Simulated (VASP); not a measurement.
# Al4B3Sb (P-62m) in VASP: relaxation of cell and atoms with PBE

Aim: the relaxation of cell and atoms of Al4B3Sb with PBE.

Everything below comes from runs of VASP 6.6.1. Logs are shortened: lines on timing, memory, paths and dates and some standing lists are left out, and cuts for length are marked.

**1. The cell of the first run**

Symmetry: P-62m, No. 189, hexagonal system. Conventional cell: a = 5.226 Å, b = 5.226 Å, c = 5.439 Å, α = 90.00°, β = 90.00°, γ = 120.00°. Within 3.6 Å of Al (site symmetry -6) lie 5 Al at 2.72 to 3.02 Å and 6 B at 3.25 Å. Within 2.4 Å of Al (site symmetry -6) lie 3 B at 1.78 Å. Within 2.2 Å of B (site symmetry m2m) lie 1 Sb at 1.67 Å and 2 Al at 1.78 Å. Sb (site symmetry -62m) has 3 B at 1.67 Å within 2.2 Å.

The cell was generated, and may not be a known phase.

**2. Relaxation of cell and atoms, PBE**

INCAR reads:

```
PREC = Accurate ; ENCUT = 500
EDIFF = 1E-7 ; ISMEAR = 0
SIGMA = 0.2 ; LREAL = F
LASPH = T ; NELM = 120
ALGO = Normal ; ISIF = 3
LWAVE = F ; LCHARG = F
GGA = PE ; IBRION = 2
NSW = 36 ; EDIFFG = -0.08
GGA_COMPAT = F ; NELMIN = 4
```

KPOINTS reads:

```
regular mesh
0
Gamma
  4 4 3
```

POSCAR reads:

```
Al4B3Sb
1.0
    5.2256075400      0.0000000000      0.0000000000
   -2.6128037700      4.5255088800      0.0000000000
    0.0000000000      0.0000000000      5.4391959400
Al B Sb
4 3 1
Direct
    0.3333333300      0.6666666700      0.5000000000
    0.6666666700      0.3333333300      0.5000000000
    0.3333333300      0.6666666700      0.0000000000
    0.6666666700      0.3333333300      0.0000000000
    0.6812196200      0.0000000000      0.0000000000
    0.0000000000      0.6812196200      0.0000000000
    0.3187803800      0.3187803800      0.0000000000
    0.0000000000      0.0000000000      0.0000000000
```

Potentials or basis: VASP PAW PBE potentials, release 64 (Al, B, Sb).

Launch:

```console
$ cat potpaw_PBE.64/Al/POTCAR potpaw_PBE.64/B/POTCAR potpaw_PBE.64/Sb/POTCAR > POTCAR
$ mpirun -np 1 vasp_std > vasp.out
```

OUTCAR:

```text
PREC = Accurate
   ENCUT = 500
   EDIFF = 1E-7
   ISMEAR = 0
   LREAL = F
   LASPH = T
   NELM = 120
   ISIF = 3
   GGA = PE
   IBRION = 2
   NSW = 36
   EDIFFG = -0.08
   NELMIN = 4

 ion  position               nearest neighbor table
   1  0.333  0.667  0.500-   3 2.72   3 2.72   2 3.02   2 3.02   2 3.02
   2  0.667  0.333  0.500-   4 2.72   4 2.72   1 3.02   1 3.02   1 3.02
   3  0.333  0.667  0.000-   6 1.78   5 1.78   7 1.78   1 2.72   1 2.72   8 3.02   4 3.02   4 3.02
                             8 3.02   8 3.02   4 3.02
   4  0.667  0.333  0.000-   5 1.78   6 1.78   7 1.78   2 2.72   2 2.72   8 3.02   3 3.02   3 3.02
                             8 3.02   8 3.02   3 3.02
   5  0.681  0.000  0.000-   8 1.67   4 1.78   3 1.78
   6  0.000  0.681  0.000-   8 1.67   3 1.78   4 1.78
   7  0.319  0.319  0.000-   8 1.67   4 1.78   3 1.78
   8  0.000  0.000  0.000-   5 1.67   6 1.67   7 1.67   4 3.02   3 3.02   4 3.02   3 3.02   4 3.02
                             3 3.02

  LATTYP: Found a hexagonal cell.
 ALAT       =     5.2256075400
 C/A-ratio  =     1.0408734101

  Lattice vectors:

 A1 = (   5.2256075400,   0.0000000000,   0.0000000000)
 A2 = (  -2.6128037700,   4.5255088800,   0.0000000000)
 A3 = (   0.0000000000,   0.0000000000,   5.4391959400)

Analysis of symmetry for initial positions (statically):
=====================================================================
 Subroutine PRICEL returns:
 Original cell was already a primitive cell.

 Routine SETGRP: Setting up the symmetry group for a
 hexagonal supercell.

 Subroutine GETGRP returns: Found 12 space group operations
 (whereof 12 operations were pure point group operations)
 out of a pool of 24 trial point group operations.

The static configuration has the point symmetry D_3h.

Analysis of symmetry for dynamics (positions and initial velocities):
=====================================================================
 Subroutine PRICEL returns:
 Original cell was already a primitive cell.

 Routine SETGRP: Setting up the symmetry group for a
 hexagonal supercell.

 Subroutine GETGRP returns: Found 12 space group operations
 (whereof 12 operations were pure point group operations)
 out of a pool of 24 trial point group operations.

The dynamic configuration has the point symmetry D_3h.

 Subroutine INISYM returns: Found 12 space group operations
 (whereof 12 operations are pure point group operations),
 and found     1 'primitive' translations

----------------------------------------------------------------------------------------

                                     Primitive cell

  volume of cell :     128.6290

  direct lattice vectors                    reciprocal lattice vectors
     5.225607540  0.000000000  0.000000000     0.191365309  0.110484812  0.000000000
    -2.612803770  4.525508880  0.000000000     0.000000000  0.220969625  0.000000000
     0.000000000  0.000000000  5.439195940     0.000000000  0.000000000  0.183850703

  length of vectors
     5.225607540  5.225607540  5.439195940     0.220969625  0.220969625  0.183850703

  position of ions in fractional coordinates (direct lattice)
     0.333333330  0.666666670  0.500000000
     0.666666670  0.333333330  0.500000000
     0.333333330  0.666666670  0.000000000
     0.666666670  0.333333330  0.000000000
     0.681219620  0.000000000  0.000000000
     0.000000000  0.681219620  0.000000000
     0.318780380  0.318780380  0.000000000
     0.000000000  0.000000000  0.000000000

  ion indices of the primitive-cell ions
   primitive index   ion index
                 1           1
                 2           2
                 3           3
                 4           4
                 5           5
                 6           6
                 7           7
                 8           8

----------------------------------------------------------------------------------------

 KPOINTS: regular mesh

Automatic generation of k-mesh.
 Grid dimensions read from file:
 generate k-points for:    4    4    3

 Generating k-lattice:

  Cartesian coordinates                     Fractional coordinates (reciprocal lattice)
     0.047841327  0.027621203  0.000000000     0.250000000  0.000000000  0.000000000
     0.000000000  0.055242406  0.000000000     0.000000000  0.250000000  0.000000000
     0.000000000  0.000000000  0.061283568     0.000000000  0.000000000  0.333333333

  Length of vectors
     0.055242406  0.055242406  0.061283568

  Shift w.r.t. Gamma in fractional coordinates (k-lattice)
     0.000000000  0.000000000  0.000000000

 Subroutine IBZKPT returns following result:
 ===========================================

 Found      8 irreducible k-points:

 Following reciprocal coordinates:
            Coordinates               Weight
  0.000000  0.000000  0.000000      1.000000
  0.250000  0.000000  0.000000      6.000000
  0.500000  0.000000  0.000000      3.000000
  0.250000  0.250000  0.000000      6.000000
  0.000000  0.000000  0.333333      2.000000
  0.250000  0.000000  0.333333     12.000000
  0.500000  0.000000  0.333333      6.000000
  0.250000  0.250000  0.333333     12.000000
   k-points           NKPTS =      8   k-points in BZ     NKDIM =      8   number of bands    NBANDS=     18
   number of dos      NEDOS =    301   number of ions     NIONS =      8
   total plane-waves  NPLWV =  64000
   dimension x,y,z NGX =    40 NGY =   40 NGZ =   40
   dimension x,y,z NGXF=    80 NGYF=   80 NGZF=   80
   ions per type =               4   3   1
   NGX,Y,Z   is equivalent  to a cutoff of  12.73, 12.73, 12.23 a.u.
   NGXF,Y,Z  is equivalent  to a cutoff of  25.45, 25.45, 24.45 a.u.
 SYSTEM =  unknown system
   PREC   = accura    normal or accurate (medium, high low for compatibility)
   ISTART =      0    job   : 0-new  1-cont  2-samecut
   ICHARG =      2    charge: 1-file 2-atom 10-const
   ISPIN  =      1    spin polarized calculation?
   LNONCOLLINEAR =      F non collinear calculations
   LSORBIT =      F    spin-orbit coupling
   LASPH  =      T    aspherical Exc in radial PAW
   ENCUT  =  500.0 eV  36.75 Ry    6.06 a.u.   9.53  9.53  9.92*2*pi/ulx,y,z
   NELM   =    120;   NELMIN=  4; NELMDL= -5     # of ELM steps
   EDIFF  = 0.1E-06   stopping-criterion for ELM
   LREAL  =      F    real-space projection
   EDIFFG = -.8E-01   stopping-criterion for IOM
   NSW    =     36    number of steps for IOM
   IBRION =      2    ionic relax: 0-MD 1-quasi-New 2-CG
   NFREE  =      1    steps in history (QN), initial steepest desc. (CG)
   ISIF   =      3    stress and relaxation
   ISYM   =      2    0-nonsym 1-usesym 2-fastsym
   POTIM  = 0.5000    time-step for ionic-motion
   TEBEG  =    0.0;   TEEND  =   0.0 temperature during run
   PSTRESS=    0.0 pullay stress
   NELECT =      26.0000    total number of electrons
   NUPDOWN=      -1.0000    fix difference up-down
   EMIN   =  10.00;   EMAX   =-10.00  energy-range for DOS
   EFERMI =   0.00;   METHOD = LEGACY
   ISMEAR =     0;   SIGMA  =   0.20  broadening in eV -4-tet -1-fermi 0-gaus
   EFERMI_NEDOS =   21; number of points for ismear=-14 and -15
   IALGO  =     38    algorithm
   IMIX   =      4    mixing-type and parameters
     AMIX     =   0.40;   BMIX     =  1.00
     AMIX_MAG =   1.60;   BMIX_MAG =  1.00
  volume/ion in A,a.u.               =      16.08       108.50
  Fermi-wavevector in a.u.,A,eV,Ry     =   0.960770  1.815593 12.559264  0.923080
  Thomas-Fermi vector in A             =   2.090084
   LORBIT       =      0    0 simple, 1 ext, 2 COOP (PROOUT), +10 PAW based schemes
   GGA     = PE    functional components
   LHFCALC =     F    Hartree Fock is set to
   AEXX    =    0.0000 exact exchange contribution
   IVDW    =     0    specifies the selected vdW correction
   LEPSILON=     F    determine dielectric tensor
   LRPA    =     F    only Hartree local field effects (RPA)
 conjugate gradient relaxation of ions
 non-spin polarized calculation
 Gauss-broadening in eV      SIGMA  =   0.20
  energy-cutoff  :      500.00
  volume of cell :      128.63
 maximum number of plane-waves:      3307
 NGX is ok and might be reduce to    40

--------------------------------------- Ionic step        1  -------------------------------------------

 number of electron      26.0000000 magnetization

 Free energy of the ion-electron system (eV)
  ---------------------------------------------------
  ext. energy  EPLUGINS =         0.00000000
  ---------------------------------------------------
  free energy    TOTEN  =       -15.95491328 eV

  energy without entropy =      -15.84490113  energy(sigma->0) =      -15.89990721

 E-fermi :   5.9195     XC(G=0):  -9.5836

 val. band max:        5.9056186316   @ k =   0.0000   0.0000   0.0000
 cond. band min:       5.9461221922   @ k =   0.2500   0.0000   0.0000
 fundamental gap:      0.0405035606
 Fermi energy:         5.9195364247

 k-point     1 :       0.0000    0.0000    0.0000
  band No.  band energies     occupation
      1      -7.7841      2.00000
      2      -1.8387      2.00000
      3      -1.6085      2.00000
      4      -1.6085      2.00000
      5       0.3677      2.00000
      6       0.9120      2.00000
[... 10 lines left out ...]
     17       7.3239      0.00000
     18       7.3239      0.00000
[... 264 lines left out ...]
  FREE ENERGIE OF THE ION-ELECTRON SYSTEM (eV)
  ---------------------------------------------------
  free  energy   TOTEN  =       -29.2488378250 eV

  energy  without entropy=      -29.1451238273  energy(sigma->0) =      -29.19698083

[... ionic steps 4 to 10 ...]

--------------------------------------- Ionic step       11  -------------------------------------------

 number of electron      26.0000000 magnetization

------------------------ aborting loop because EDIFF is reached ----------------------------------------

  FORCE on cell =-STRESS in cart. coord.  units (eV):
  Direction    XX          YY          ZZ          XY          YZ          ZX
  --------------------------------------------------------------------------------------
  -------------------------------------------------------------------------------------
  Total        1.0995306      1.0995306      0.4188624      0.0000000     -0.0000000      0.0000000
  in kB        9.8727751      9.8727751      3.7609997      0.0000000     -0.0000000      0.0000000
  external PRESSURE =       7.8355167 kB  Pullay stress =       0.0000000 kB
[... 69 lines left out ...]
  energy  without entropy=      -31.2632929155  energy(sigma->0) =      -31.30229310

--------------------------------------- Ionic step       13  -------------------------------------------

 number of electron      26.0000001 magnetization

 Free energy of the ion-electron system (eV)
  ---------------------------------------------------
  ext. energy  EPLUGINS =         0.00000000
  ---------------------------------------------------
  free energy    TOTEN  =       -31.34700316 eV

  energy without entropy =      -31.27031996  energy(sigma->0) =      -31.30866156

 E-fermi :   3.1109     XC(G=0):  -8.4060

 val. band max:        3.0650965482   @ k =   0.2500   0.0000   0.3333
 cond. band min:       3.1539351999   @ k =   0.2500   0.0000   0.3333
 fundamental gap:      0.0888386517
 Fermi energy:         3.1109078906

 k-point     1 :       0.0000    0.0000    0.0000
  band No.  band energies     occupation
      1      -7.4517      2.00000
      2      -4.1792      2.00000
      3      -3.1772      2.00000
      4      -3.1772      2.00000
      5      -2.5918      2.00000
      6      -0.4249      2.00000
[... 10 lines left out ...]
     17       4.7570      0.00000
     18       4.7570      0.00000
[... 180 lines left out ...]
  FREE ENERGIE OF THE ION-ELECTRON SYSTEM (eV)
  ---------------------------------------------------
  free  energy   TOTEN  =       -31.3470031627 eV

  energy  without entropy=      -31.2703199627  energy(sigma->0) =      -31.30866156

 reached required accuracy - stopping structural energy minimisation
```

It took 4.5 min on 1 thread of Intel Xeon 8481C, shared host; peak memory 0.25 GiB.

What came out:

```
Free energy                           : -31.3470 eV
Relaxed volume                        : 22.66 Å³/atom
Relaxed cell                          : a = 6.417 Å, b = 6.417 Å, c = 5.084 Å, α = 90.00°, β = 90.00°, γ = 120.00°
Space group after relaxing (to 0.1 Å) : P-62m (No. 189)
Energy gained by relaxing             : 1924.0 meV/atom
Ionic steps                           : 13
Pressure after relaxing               : -0.1 GPa
Largest force after relaxing          : 0.005 eV/Å
Band gap on the k mesh                : zero (bands 13 and 14 overlap by 1.12 eV)
```

Forces on the atoms (eV/Å):
```
Al   0.000  0.000  0.000
Al   0.000  0.000  0.000
Al   0.000  0.000  0.000
Al   0.000  0.000  0.000
B    0.005  0.000  0.000
B   -0.002  0.004  0.000
B   -0.002 -0.004  0.000
Sb   0.000  0.000  0.000
```

Stress tensor (GPa, compression positive):
```
-0.15  0.00  0.00
 0.00 -0.15  0.00
 0.00  0.00 -0.05
```

The path:
| step | energy change (eV) | largest force (eV/Å) | pressure (GPa) | volume (Å³) |
| --- | --- | --- | --- | --- |
| 1 | 0.0000 | 12.6896 | 65.62 | 128.63 |
| 2 | -9.3665 | 0.3622 | -7.61 | 280.93 |
| 3 | -13.2939 | 3.0659 | 2.02 | 189.46 |
| 4 | -13.2633 | 2.8725 | 0.66 | 194.43 |
| 5 | -13.2812 | 2.9563 | 1.21 | 192.32 |
| 6 | -14.3910 | 1.7621 | -3.57 | 199.89 |
| 7 | -14.4634 | 1.4675 | -4.42 | 201.85 |
| 8 | -15.1782 | 0.9381 | -1.87 | 186.15 |
| 9 | -15.3267 | 0.1190 | 0.88 | 176.20 |
| 10 | -15.3283 | 0.2276 | 0.55 | 177.20 |
| 11 | -15.3860 | 0.0157 | 0.78 | 178.43 |
| 12 | -15.3864 | 0.0035 | 0.76 | 178.35 |
| 13 | -15.3921 | 0.0050 | -0.12 | 181.31 |

Final structure:
```
CELL_PARAMETERS angstrom
6.41698 0.00000 0.00000
-3.20849 5.55727 0.00000
0.00000 0.00000 5.08417
ATOMIC_POSITIONS crystal
Al 0.33333 0.66667 0.50000
Al 0.66667 0.33333 0.50000
Al 0.33333 0.66667 0.00000
Al 0.66667 0.33333 0.00000
B 0.65808 0.00000 0.00000
B 0.00000 0.65808 0.00000
B 0.34192 0.34192 0.00000
Sb 0.00000 0.00000 0.00000
```

Levels at points of the mesh, in eV from the Fermi level:
```
           k point  band 11  band 12  band 13  band 14  band 15  band 16
(0.00, 0.00, 0.00)    -0.22     0.30     0.30     0.34     0.72     0.72
(0.50, 0.00, 0.00)    -1.46    -1.42    -1.01    -0.73     1.00     1.18
```

Caveat: the k points lie up to 0.41 Å⁻¹ apart in the final cell, too coarse for converged energies and pressures of a metal; the volume moved by over 15 % at a fixed basis, so the end points are rough; spin-orbit coupling is left out, which moves the levels of the heavy elements.

The gap in the log of VASP goes by the Fermi energy; the results here count the filled bands.